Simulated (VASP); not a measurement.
# Br (P6_3/mmc) in VASP: further runs, part 2 of 2

VASP 6.6.1. Earlier steps stand in the parts before.

## (4) Relaxation of shape and atoms at fixed volume, PBEsol

This run uses another cell than the first one, of 19.71 Å³/atom.

Contents of INCAR:

```
ALGO = Normal ; EDIFF = 1E-7
EDIFFG = -0.005 ; ENCUT = 500
GGA = PS ; GGA_COMPAT = F
IBRION = 2 ; ISIF = 4
ISMEAR = -1 ; LASPH = T
LCHARG = F ; LREAL = F
LWAVE = F ; NELM = 120
NELMIN = 4 ; NSW = 50
PREC = Accurate ; SIGMA = 0.1
```

Contents of KPOINTS:

```
k-points
0
Gamma
  14 14 8
```

Contents of POSCAR:

```
Br
1.0
    3.4147295766      0.0000000000      0.0000000000
   -1.7073647883      2.9572425604      0.0000000000
    0.0000000000      0.0000000000      3.9041675786
Br
2
Direct
    0.3333333333      0.6666666667      0.2500000000
    0.6666666667      0.3333333333      0.7500000000
```

Potentials or basis: VASP PAW PBE potentials, release 64 (Br).

On the command line:

```
cat potpaw_PBE.64/Br/POTCAR > POTCAR
mpirun -np 1 vasp_std > vasp.out
```

OUTCAR:

```text
EDIFF = 1E-7
   EDIFFG = -0.005
   ENCUT = 500
   GGA = PS
   IBRION = 2
   ISIF = 4
   ISMEAR = -1
   LASPH = T
   LREAL = F
   NELM = 120
   NELMIN = 4
   NSW = 50
   PREC = Accurate

 ion  position               nearest neighbor table
   1  0.333  0.667  0.250-   2 2.77   2 2.77   2 2.77   2 2.77   2 2.77   2 2.77
   2  0.667  0.333  0.750-   1 2.77   1 2.77   1 2.77   1 2.77   1 2.77   1 2.77

  LATTYP: Found a hexagonal cell.
 ALAT       =     3.4147295766
 C/A-ratio  =     1.1433314091

  Lattice vectors:

 A1 = (   3.4147295766,   0.0000000000,   0.0000000000)
 A2 = (  -1.7073647883,   2.9572425604,   0.0000000000)
 A3 = (   0.0000000000,   0.0000000000,   3.9041675786)

Analysis of symmetry for initial positions (statically):
=====================================================================
[... 378 lines left out ...]
      3      -1.7602      2.00000
      4       3.7413      2.00000
      5       3.7413      2.00000
      6       5.7759      0.02495
      7       5.7759      0.02495
      8       7.5468      0.00000
      9      11.0576      0.00000
     10      13.9047      0.00000
     11      16.1915      0.00000
[... 309 lines left out ...]
 k-point    24 :       0.3571    0.2857    0.0000
  band No.  band energies     occupation
      1      -9.9124      2.00000
      2      -9.5293      2.00000
      3      -0.9502      2.00000
      4       1.4446      2.00000
      5       1.8013      2.00000
      6       1.8390      2.00000
      7       2.4894      2.00000
      8       3.9007      2.00000
      9      11.2971      0.00000
     10      14.8524      0.00000
     11      16.7541      0.00000

 [... further k-points ...]

------------------------ aborting loop because EDIFF is reached ----------------------------------------

  FORCE on cell =-STRESS in cart. coord.  units (eV):
  Direction    XX          YY          ZZ          XY          YZ          ZX
  --------------------------------------------------------------------------------------
  -------------------------------------------------------------------------------------
  Total        3.9374937      3.9374937      3.9377020      0.0000000      0.0000000      0.0000000
  in kB      160.0142794    160.0142794    160.0227440      0.0000000      0.0000000      0.0000000
  external PRESSURE =     160.0171010 kB  Pullay stress =       0.0000000 kB
[... 17 lines left out ...]
  FREE ENERGIE OF THE ION-ELECTRON SYSTEM (eV)
  ---------------------------------------------------
  free  energy   TOTEN  =        -2.3846465218 eV

  energy  without entropy=       -2.3272842818  energy(sigma->0) =       -2.35596540

 reached required accuracy - stopping structural energy minimisation
```

OSZICAR:

```text
N       E                     dE             d eps       ncg     rms          rms(c)
DAV:   1     0.794643450732E+02    0.79464E+02   -0.64282E+03  2640   0.109E+03
DAV:   2     0.144258206871E+01   -0.78022E+02   -0.74436E+02  4162   0.185E+02
DAV:   3    -0.222100174277E+01   -0.36636E+01   -0.35943E+01  3264   0.468E+01
DAV:   4    -0.224797341582E+01   -0.26972E-01   -0.26934E-01  3056   0.452E+00
[... 113 lines left out ...]
       N       E                     dE             d eps       ncg     rms          rms(c)
DAV:   1    -0.238466287132E+01   -0.22432E-04   -0.15495E-03  2931   0.280E-01    0.338E-02
DAV:   2    -0.238465157228E+01    0.11299E-04   -0.33625E-05  2952   0.462E-02    0.133E-02
DAV:   3    -0.238464652739E+01    0.50449E-05   -0.98708E-06  3111   0.199E-02    0.272E-03
DAV:   4    -0.238464652181E+01    0.55772E-08   -0.42910E-07  2754   0.486E-03
  18 F= -.23846465E+01 E0= -.23559654E+01  d E =-.241052E-04
```

CONTCAR:

```text
Br
   1.00000000000000
     3.2514849127910019    0.0000000000000000    0.0000000000000000
    -1.6257424563955010    2.8158685345354058    0.0000000000000001
     0.0000000000000000    0.0000000000000000    4.3060354081228862
  Br
     2
Direct
     0.3333333332999970    0.6666666667000030    0.2500000000000000
     0.6666666667000030    0.3333333332999970    0.7500000000000000

  0.00000000E+00  0.00000000E+00  0.00000000E+00
  0.00000000E+00  0.00000000E+00  0.00000000E+00
```

Wall time 4.2 min (1 thread of Intel Xeon 8481C, shared host); peak memory 0.19 GiB.

Results:

- Free energy: -2.3846 eV
- Energy gained by relaxing: 77.1 meV/atom
- Ionic steps: 18
- Pressure after relaxing: 16.0 GPa
- Band gap on the k mesh: zero (bands 7 and 8 overlap by 2.72 eV)

Step by step:
```csv
step,energy change (eV),largest force (eV/Å),pressure (GPa),volume (Å³)
1,0.0000,0.0000,21.27,39.43
2,-0.1170,0.0000,18.39,39.43
3,-0.1542,0.0000,15.98,39.43
4,-0.1542,0.0000,16.06,39.43
5,-0.1542,0.0000,16.06,39.43
6,-0.1542,0.0000,16.05,39.43
7,-0.1542,0.0000,16.05,39.43
8,-0.1542,0.0000,16.05,39.43
9,-0.1542,0.0000,16.05,39.43
10,-0.1542,0.0000,16.05,39.43
11,-0.1542,0.0000,16.05,39.43
12,-0.1542,0.0000,16.05,39.43
13,-0.1542,0.0000,16.05,39.43
14,-0.1542,0.0000,16.05,39.43
15,-0.1542,0.0000,16.05,39.43
16,-0.1542,0.0000,16.04,39.43
17,-0.1542,0.0000,16.03,39.43
18,-0.1542,0.0000,16.00,39.43
```

Final structure:
```
CELL_PARAMETERS angstrom
3.25148 0.00000 0.00000
-1.62574 2.81587 0.00000
0.00000 0.00000 4.30604
ATOMIC_POSITIONS crystal
Br 0.33333 0.66667 0.25000
Br 0.66667 0.33333 0.75000
```

Levels at points of the mesh, in eV from the Fermi level:
```csv
k point,band 3,band 4,band 5,band 6,band 7,band 8,band 9,band 10,band 11
"(0.00, 0.00, 0.00)",-7.10,-1.60,-1.60,0.44,0.44,2.21,5.72,8.57,10.85
"(0.50, 0.00, 0.00)",-6.00,-4.43,-3.65,-3.44,-2.05,0.47,4.81,8.84,10.16
"(0.00, 0.00, 0.50)",-2.46,-2.46,-0.61,-0.61,-0.61,-0.61,8.42,8.42,10.12
"(0.50, 0.00, 0.50)",-7.07,-7.07,-1.91,-1.91,-0.27,-0.27,7.45,7.45,10.40
```

Caveat: the PAW data sets were made with another functional, which shifts forces and pressure a little.

## (5) Overview

```csv
task,cell,gap on the mesh (eV),pressure (GPa)
single point,"a = 2.496, b = 2.496, c = 4.326 Å, angles 90.0, 90.0, 120.0°, 2 atoms",none,165.5
single point,"a = 3.584, b = 3.584, c = 4.290 Å, angles 90.0, 90.0, 120.0°, 2 atoms",none,3.1
relaxation of shape and atoms at fixed volume,"relaxed from a = 3.415, b = 3.415, c = 3.904 Å, angles 90.0, 90.0, 120.0°, 2 atoms",none,16.0
```

Alike in all rows: level PBEsol; potentials or basis VASP PAW PBE potentials, release 64 (Br); no spin polarisation; k mesh 14 × 14 × 8; cutoff (eV) 500; smearing fermi-dirac 0.1 eV.

Caveats: the PAW data sets were made with another functional, which shifts forces and pressure a little; the cell stands under pressure (at least some runs).

Total energies depend on the potentials used, so only differences within one code and one set of settings carry meaning.
